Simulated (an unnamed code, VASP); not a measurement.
One calculation of Ta2N, two programs

The input INCAR:

```
ALGO = Normal
EDIFF = 1E-7
ENCUT = 520
GGA = CA
ISIF = 2
ISMEAR = 0
LASPH = T
LCHARG = F
LREAL = F
LWAVE = F
NBANDS = 50
NELM = 60
PREC = Accurate
SIGMA = 0.15
```

File KPOINTS:

```
k-points
0
Gamma
  9 9 8
```

File POSCAR:

```
Ta2N
1.0
    5.3378662704      0.0000000000      0.0000000000
   -2.6689331352      4.6227277921      0.0000000000
    0.0000000000      0.0000000000      4.6861127988
Ta N
6 3
Direct
    0.7027876405      0.7027876405      0.7526041962
    0.0000000000      0.2972123595      0.7526041962
    0.2972123595      0.0000000000      0.7526041962
    0.2972123595      0.2972123595      0.2473958038
    0.0000000000      0.7027876405      0.2473958038
    0.7027876405      0.0000000000      0.2473958038
    0.6666666667      0.3333333333      0.5000000000
    0.3333333333      0.6666666667      0.5000000000
    0.0000000000      0.0000000000      0.0000000000
```

Input for the unnamed code:

```yaml
crystal:
  lattice:
    - [5.3378662704, 0.0, 0.0]
    - [-2.6689331352, 4.6227277921, 0.0]
    - [0.0, 0.0, 4.6861127988]
  atoms:
    - { symbol: Ta, position: [0.7027876405, 0.7027876405, 0.7526041962] }
    - { symbol: Ta, position: [0.0, 0.2972123595, 0.7526041962] }
    - { symbol: Ta, position: [0.2972123595, 0.0, 0.7526041962] }
    - { symbol: Ta, position: [0.2972123595, 0.2972123595, 0.2473958038] }
    - { symbol: Ta, position: [0.0, 0.7027876405, 0.2473958038] }
    - { symbol: Ta, position: [0.7027876405, 0.0, 0.2473958038] }
    - { symbol: "N", position: [0.6666666667, 0.3333333333, 0.5] }
    - { symbol: "N", position: [0.3333333333, 0.6666666667, 0.5] }
    - { symbol: "N", position: [0.0, 0.0, 0.0] }
basis:
  ecutwfc: 520.0
kpoints:
  mp_grid: { grid: [9, 9, 8] }
hamiltonian:
  xc: lda
  pseudopotentials: { kind: paw, paw: { folder: soft_1 } }
scf:
  occupations: { method: gaussian, width: 0.15 }
output:
  forces: true
  stress: true
  eigenvalues: true
```

Alike in both runs: task single point; functional LDA; k mesh 9 × 9 × 8; occupations gaussian, width 0.15 eV; no spin polarisation.

|  | VASP | unnamed code |
| --- | --- | --- |
| version | VASP 6.6.1 | unnamed code |
| potentials or method | VASP PAW LDA potentials, release 64 (Ta_pv, N), cutoff 520 eV | scalar-relativistic, plane waves, PAW |
| valence electrons in the cell | 81 | 93 |

|  | VASP | unnamed code | unnamed code less VASP |
| --- | --- | --- | --- |
| gap on the k mesh at the Fermi level (eV) | none | none | - |
| pressure (GPa) | 16.8 | 15.0 | -1.76 |
| traceless stress, the component that is largest in VASP (GPa) | 9.13 | 9.11 | -0.015 |
| rms of the force components (eV/Å) | 3.113 | 3.079 | -0.0345 |

LDA's correlation is that of Perdew and Zunger in VASP and of Perdew and Wang (1992) in the unnamed code. Atom by atom the forces differ by 0.035 eV/Å (rms over components). A gap of «none» marks a metal or a gap that the smearing closes. VASP's potentials hold 81 valence electrons a cell and the unnamed code's 93, so a difference there can come from the potentials and not from the codes.

Neither program's run includes spin-orbit coupling.

How long it took:

|  | unnamed code | VASP |
| --- | --- | --- |
| wall time | 8.8 s | not given |
| run on | 4 threads | 1 core |
| processor | AMD EPYC 7R43 (Zen 3) | virtual AMD Turin |
| launch command | `dft run input.yaml --threads 4 --pin off --max-ram 8192MiB --backend cpu --events-out ev --progress --plain --runs-dir out` | `mpirun -np 1 vasp_std > vasp.out` |

Each time is that of a single run on a host shared with other jobs, which can slow it. A run may also have computed things that aren't shown. The unnamed code was a development build.
